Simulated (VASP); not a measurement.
Set up this calculation in VASP 6.6.1, as the native input.

| Property | Result |
| --- | --- |
| Task | single point |
| Functional | PBE |
| Potentials or basis | VASP PAW PBE potentials, release 64 (C, N) |
| Cutoff | 520 eV |
| k mesh | 6 × 6 × 6 |
| Occupations | gaussian, width 0.1 eV |
| Spin | no spin polarisation |
| Dipole correction | no |
| Further INCAR settings | ALGO = Normal; EDIFF = 1e-06; NBANDS = 19 |

The structure of C3N2 lies in POSCAR:

```
C3N2
1.0
    1.5285433600      0.8825049200      7.0434253800
   -1.5285433600      0.8825049200      7.0434253800
    0.0000000000     -1.7650098500      7.0434253800
C N
3 2
Direct
    0.0000000000      0.0000000000      0.0000000000
    0.2117000100      0.2117000100      0.2117000100
    0.7882999900      0.7882999900      0.7882999900
    0.4007999900      0.4007999900      0.4007999900
    0.5992000100      0.5992000100      0.5992000100
```

The cell was generated, and may not be a known phase.

These files were run (other wordings do the same):

INCAR

```
SYSTEM = C3N2
PREC = Accurate
ENCUT = 520
EDIFF = 1E-6
ISMEAR = 0
SIGMA = 0.1
LREAL = .False.
LASPH = .True.
NELM = 60
ALGO = Normal
ISIF = 2
LWAVE = .False.
LCHARG = .False.
GGA = PE
NBANDS = 19
```

KPOINTS

```
regular mesh
0
Gamma
  6 6 6
  0 0 0
```

Potentials or basis: VASP PAW PBE potentials, release 64 (C, N).

Launch:

```console
$ cat potpaw_PBE.64/C/POTCAR potpaw_PBE.64/N/POTCAR > POTCAR
$ mpirun -np 1 vasp_std > vasp.out
```

Results of the run:

The pressure is -40.1 GPa, the largest force is 3.281 eV/Å and the band gap on the k mesh is zero (bands 11 and 12 overlap by 1.11 eV).

Caveat: the k points lie up to 0.40 Å⁻¹ apart, too coarse for converged energies and pressures of a metal; forces of over 1 eV/Å act on the atoms, so gaps and moduli don't describe the material at rest.

Run time: 4.1 min on 1 thread of AMD EPYC 7R13 (shared host), peak memory 0.38 GiB.
